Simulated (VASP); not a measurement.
Write the native input for VASP 6.6.1 that does the following.

```yaml
Task: single point
Functional: PBEsol
Potentials_or_basis: VASP PAW PBE potentials, release 64 (Cu, O)
Cutoff: 520 eV
k_mesh: 14 × 14 × 8
Occupations: gaussian, width 0.1 eV
Spin: no spin polarisation
Dipole_correction: no
Further_INCAR_settings: ALGO = Normal; EDIFF = 1e-06; NBANDS = 25
```

The structure of CuO lies in POSCAR:

```
CuO
1.0
    1.5114330859     -2.3279702106      0.0000000000
    1.5114330859      2.3279702106      0.0000000000
    0.0000000000      0.0000000000      5.1417896571
Cu O
2 2
Direct
    0.0000000000      0.5000000000      0.0000000000
    0.5000000000      0.0000000000      0.5000000000
    0.5000000000      0.5000000000      0.2500000000
    0.5000000000      0.5000000000      0.7500000000
```

These files were run (other wordings do the same):

INCAR

```
  PREC = Accurate
  ENCUT = 520
  EDIFF = 1E-6
  ISMEAR = 0
  SIGMA = 0.1
  LREAL = False
  LASPH = True
  NELM = 60
  ALGO = Normal
  ISIF = 2
  LWAVE = False
  LCHARG = False
  GGA = PS
  NBANDS = 25
```

KPOINTS

```
regular mesh
0
Gamma
  14 14 8
```

Potentials or basis: VASP PAW PBE potentials, release 64 (Cu, O).

Command:

```sh
$ cat potpaw_PBE.64/Cu/POTCAR potpaw_PBE.64/O/POTCAR > POTCAR
$ mpirun -np 1 vasp_std > vasp.out
```

It gave:

The pressure is 21.1 GPa. The band gap on the k mesh is zero (bands 17 and 18 overlap by 0.78 eV).

Caveat: the cell stands under pressure; the PAW data sets were made with another functional, which shifts forces and pressure a little; semilocal functionals often make such compounds metallic where correlation or magnetic order opens a gap, which also shifts bond lengths.

It took 94 s on 1 thread of Intel(R) Xeon(R) 6975P-C (Granite Rapids), with other jobs on the host, peak memory 0.32 GiB.
